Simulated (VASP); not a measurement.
Set up this calculation in VASP 6.6.1, as the native input.

```yaml
Task: single point
Functional: PBE
Potentials_or_basis: VASP PAW PBE potentials, release 64 (Cd, Bi_d, Ru_pv)
Cutoff: 400 eV
k_mesh: 5 × 5 × 5
Occupations: fermi-dirac, width 0.1 eV
Spin: no spin polarisation
Dipole_correction: no
k_mesh_for_the_DOS: 8 × 8 × 8
Occupations_for_the_DOS: tetrahedron
Further_INCAR_settings: ALGO = Normal; EDIFF = 1e-06; NBANDS = 28
```

Crystal: CdBiRu.

```
Cd Bi Ru
1.0
     0.02046    3.13994    3.24735
     3.19933    0.01607    3.25174
     3.22496    3.16997   -0.00957
Cd Bi Ru
1 1 1
Direct
  0.51606 0.47986 0.49391
  0.97301 0.09728 0.00663
  0.21594 0.26633 0.24557
```

These files were run (other wordings do the same):

POSCAR

```
CdBiRu
1.0
    0.0204630000      3.1399390000      3.2473470000
    3.1993270000      0.0160660000      3.2517440000
    3.2249610000      3.1699710000     -0.0095680000
Cd Bi Ru
1 1 1
Direct
    0.5160560000      0.4798630000      0.4939150000
    0.9730060000      0.0972790000      0.0066300000
    0.2159420000      0.2663300000      0.2455730000
```

INCAR.step1

```
SYSTEM = CdBiRu
  PREC = Accurate
  ENCUT = 400
  EDIFF = 1E-6
  ISMEAR = -1
  SIGMA = 0.1
  LREAL = .False.
  LASPH = .True.
  NELM = 120
  ALGO = Normal
  ISIF = 2
  LWAVE = .False.
  LCHARG = .True.
  LMAXMIX = 4
  GGA = PE
  NBANDS = 28
  GGA_COMPAT = .False.
  NEDOS = 2001
  LORBIT = 11
```

KPOINTS.step1

```
Automatic mesh
0
Gamma
  5 5 5
  0 0 0
```

INCAR.step2

```
SYSTEM = CdBiRu
  PREC = Accurate
  ENCUT = 400
  EDIFF = 1E-6
  ISMEAR = -5
  SIGMA = 0.1
  LREAL = .False.
  LASPH = .True.
  NELM = 120
  ALGO = Normal
  ISIF = 2
  LWAVE = .False.
  LCHARG = .False.
  LMAXMIX = 4
  GGA = PE
  LORBIT = 10
  NBANDS = 28
  NEDOS = 2001
  ICHARG = 11
  GGA_COMPAT = .False.
```

KPOINTS.step2

```
Automatic mesh
0
Gamma
  8 8 8
  0 0 0
```

Potentials or basis: VASP PAW PBE potentials, release 64 (Cd, Bi_d, Ru_pv).

Command:

```bash
$ cat potpaw_PBE.64/Cd/POTCAR potpaw_PBE.64/Bi_d/POTCAR potpaw_PBE.64/Ru_pv/POTCAR > POTCAR
$ cp INCAR.step1 INCAR
$ cp KPOINTS.step1 KPOINTS
$ mpirun -np 1 vasp_std > vasp.out
$ cp INCAR.step2 INCAR
$ cp KPOINTS.step2 KPOINTS
$ mpirun -np 1 vasp_std > vasp.out
```

Results of the run:

The valence electrons inside the program's atomic spheres are Cd 10.43; Bi 12.96; Ru 12.79.

It took 4.1 min on 1 thread of Intel Xeon 8481C, on a shared host, peak memory 0.43 GiB.
